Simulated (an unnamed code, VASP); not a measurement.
**One calculation of NbN, two programs**

File INCAR:

```
  ALGO = Normal
  EDIFF = 1E-8
  ENCUT = 520
  GGA = CA
  GGA_COMPAT = F
  ISIF = 2
  ISMEAR = -1
  LASPH = T
  LCHARG = F
  LEFG = T
  LREAL = F
  LWAVE = F
  NBANDS = 16
  NELM = 120
  PREC = Accurate
  SIGMA = 0.08
```

KPOINTS

```
k-points
0
Gamma
  13 13 13
```

The input POSCAR:

```
NbN
1.0
    0.0000000000      2.1945000000      2.1506100000
    2.1945000000      0.0000000000      2.1506100000
    2.1945000000      2.1945000000      0.0000000000
Nb N
1 1
Direct
    0.5000000000      0.5000000000      0.5000000000
    0.0000000000      0.0000000000      0.0000000000
```

Input for the unnamed code:

```yaml
crystal:
  lattice:
    - [0.0, 2.1945, 2.15061]
    - [2.1945, 0.0, 2.15061]
    - [2.1945, 2.1945, 0.0]
  atoms:
    - { symbol: Nb, position: [0.5, 0.5, 0.5] }
    - { symbol: "N", position: [0.0, 0.0, 0.0] }
kpoints:
  mp_grid: { grid: [13, 13, 13] }
scf:
  occupations: { method: fermi_dirac, width: 0.08 }
hamiltonian:
  xc: lda
  pseudopotentials: { kind: all_electron, datasets: crystal }
output:
  forces: true
  stress: true
  eigenvalues: true
  efg: { contact_densities: true }
```

Change from the starting cell: zz strain of -2 %, crystal datasets.

Alike in both runs: task electric field gradients; functional LDA; k mesh 13 × 13 × 13; occupations fermi-dirac, width 0.08 eV; no spin polarisation.

|  | VASP | unnamed code |
| --- | --- | --- |
| version | VASP 6.6.1 | unnamed code |
| potentials or method | VASP PAW LDA potentials, release 64 (Nb_sv, N), cutoff 520 eV | all-electron PAW with datasets made for the crystal, scalar-relativistic |

The unnamed code gave:

* pressure (GPa): -0.6
* traceless stress, the component that is largest in VASP (GPa): 9.19
* size of Vzz on the site where it differs most (V/Å²): 7.2

Problem. Which values does VASP return?

Solution. Pressure (GPa): -0.6; traceless stress, the component that is largest in VASP (GPa): 9.20; size of Vzz on the site where it differs most (V/Å²): 7.6.

LDA's correlation is that of Perdew and Zunger in VASP and of Perdew and Wang (1992) in the unnamed code. The unnamed code ran all-electron here, and VASP with PAW potentials.

Cost of the runs:

- unnamed code: 8.8 s of wall time on 1 thread of an Intel Xeon 6975P-C (Granite Rapids), started by `dft run input.yaml --threads 1 --pin off --max-ram 3072MiB --backend cpu --events-out ev --progress --plain --runs-dir out`.

Each run was timed once on a host shared with other jobs, which can slow it. A run may also have computed things that aren't shown. The unnamed code was a development build. These times show the scale of the cost.
